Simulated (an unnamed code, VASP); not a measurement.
**HfN: VASP beside the unnamed code**

```
CELL_PARAMETERS angstrom
0.00000 2.23434 2.23434
2.23434 0.00000 2.23434
2.23434 2.23434 0.00000
ATOMIC_POSITIONS crystal
Hf 0.00000 0.00000 0.00000
N 0.50000 0.50000 0.50000
```

Alike in both runs: functional LDA; k mesh 12 × 12 × 12; occupations fermi-dirac, width 0.15 eV; no spin polarisation.

The unnamed code relaxed the structure, and its values are those at the end. VASP's run is a single point on that final structure, the one shown.

```csv
,VASP,unnamed code
version,VASP 6.6.1,unnamed code
potentials or method,"VASP PAW LDA potentials, release 64 (Hf_pv, N), cutoff 600 eV","scalar-relativistic, plane waves, PAW"
valence electrons in the cell,15,31
```

```tsv
	VASP	unnamed code	unnamed code less VASP
gap on the k mesh at the Fermi level (eV)	none	none	-
pressure (GPa)	-1.3	0.0	+1.31
```

LDA's correlation is that of Perdew and Zunger in VASP and of Perdew and Wang (1992) in the unnamed code. A gap of «none» marks a metal or a gap that the smearing closes. VASP's potentials hold 15 valence electrons a cell and the unnamed code's 31, so a difference there can come from the potentials and not from the codes.

Neither program's run includes spin-orbit coupling.

How long it took:

|  | VASP | unnamed code |
| --- | --- | --- |
| wall time | not given | 3.3 s |
| run on | 1 core | 4 threads |
| processor | Intel Xeon 8259CL | Intel Xeon Platinum 8259CL (Skylake/Cascade Lake) |
| launch command | `mpirun -np 1 vasp_std > vasp.out` | `dft run input.yaml --threads 4 --pin off --max-ram 10240MiB --backend cpu --events-out ev --progress --plain --runs-dir out` |

Each time is that of a single run on a host shared with other jobs, which can slow it. The unnamed code's time covers its whole relaxation, of 4 steps. The unnamed code was a development build.
